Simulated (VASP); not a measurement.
Input of a VASP 6.6.1 run:

The input INCAR:

```
SYSTEM = CoSi
PREC     = Accurate       ! precision mode
ENCUT    = 520            ! plane-wave cutoff, eV
EDIFF    = 1E-6           ! SCF threshold, eV
ISMEAR   = 0              ! smearing method
SIGMA    = 0.1            ! smearing width, eV
LREAL    = Auto         
LASPH    = .TRUE.         ! aspherical terms in the spheres
NELM     = 80             ! most SCF steps
ALGO     = Normal         ! electronic algorithm
ISIF     = 2              ! what is computed and relaxed
LWAVE    = .FALSE.        ! write WAVECAR
LCHARG   = .FALSE.        ! write CHGCAR
LDIPOL   = .TRUE.       
IDIPOL   = 3            
DIPOL    = 0.5 0.5 0.500
GGA      = PS             ! functional
IBRION   = 2              ! ionic algorithm
NSW      = 80             ! ionic steps
EDIFFG   = -0.02          ! ionic threshold
LUSENCCL = .FALSE.
```

KPOINTS

```
regular mesh
0
G
  8 8 1
  0 0 0
```

Contents of POSCAR:

```
CoSi
1.0
    4.3858255304      0.0000000000      0.0000000000
    0.0000000000      4.3858255304      0.0000000000
    0.0000000000      0.0000000000     26.8799323108
Co Si
12 12
Direct
    0.8543553236      0.8543553236      0.2790185598
    0.1456446764      0.3543553236      0.3130725326
    0.6456446764      0.1456446764      0.3606003413
    0.3543553236      0.6456446764      0.3946543141
    0.8543553236      0.8543553236      0.4421821228
    0.1456446764      0.3543553236      0.4762360957
    0.6456446764      0.1456446764      0.5237639043
    0.3543553236      0.6456446764      0.5578178772
    0.8543553236      0.8543553236      0.6053456859
    0.1456446764      0.3543553236      0.6393996587
    0.6456446764      0.1456446764      0.6869274674
    0.3543553236      0.6456446764      0.7209814402
    0.6566711518      0.3433288482      0.2808176788
    0.3433288482      0.8433288482      0.3112734136
    0.8433288482      0.6566711518      0.3623994603
    0.1566711518      0.1566711518      0.3928551951
    0.6566711518      0.3433288482      0.4439812418
    0.3433288482      0.8433288482      0.4744369766
    0.8433288482      0.6566711518      0.5255630234
    0.1566711518      0.1566711518      0.5560187582
    0.6566711518      0.3433288482      0.6071448049
    0.3433288482      0.8433288482      0.6376005397
    0.8433288482      0.6566711518      0.6887265864
    0.1566711518      0.1566711518      0.7191823212
```

Potentials or basis: VASP PAW PBE potentials, release 64 (Co, Si).

Command:

```sh
$ cat potpaw_PBE.64/Co/POTCAR potpaw_PBE.64/Si/POTCAR > POTCAR
$ mpirun -np 1 vasp_std > vasp.out
```

Task: Predict the energy gained by relaxing.

Result: 16.1 meV/atom.

Task: Estimate the band gap on the k mesh.

Result: Zero (bands 78 and 79 overlap by 0.24 eV).

Final structure:
```
Co Si
1.0
     4.38583    0.00000    0.00000
     0.00000    4.38583    0.00000
     0.00000    0.00000   26.87993
Co Si
12 12
Direct
  0.84485 0.85712 0.28410
  0.15356 0.35263 0.31341
  0.64332 0.14652 0.36162
  0.35554 0.64297 0.39431
  0.85380 0.85182 0.44233
  0.14472 0.35374 0.47603
  0.64472 0.14626 0.52397
  0.35380 0.64818 0.55767
  0.85554 0.85703 0.60569
  0.14332 0.35348 0.63838
  0.65356 0.14737 0.68659
  0.34485 0.64288 0.71590
  0.66256 0.35998 0.28271
  0.34303 0.84492 0.30629
  0.84361 0.65488 0.36226
  0.15558 0.15233 0.39227
  0.65610 0.34163 0.44413
  0.34334 0.84273 0.47422
  0.84334 0.65727 0.52578
  0.15610 0.15837 0.55587
  0.65558 0.34767 0.60773
  0.34361 0.84512 0.63774
  0.84303 0.65508 0.69371
  0.16256 0.14002 0.71729
```

 Spin polarisation is off, so any magnetic state and its effect on volume and gap are missing.

Cost: the PBEsol relaxation behind this (24 atoms in its input) needed 71 min of wall time on one NVIDIA H100 GPU, with one MPI rank of AMD EPYC 7R13 (Zen 3). The host and GPU were shared with other jobs, which can slow a run.
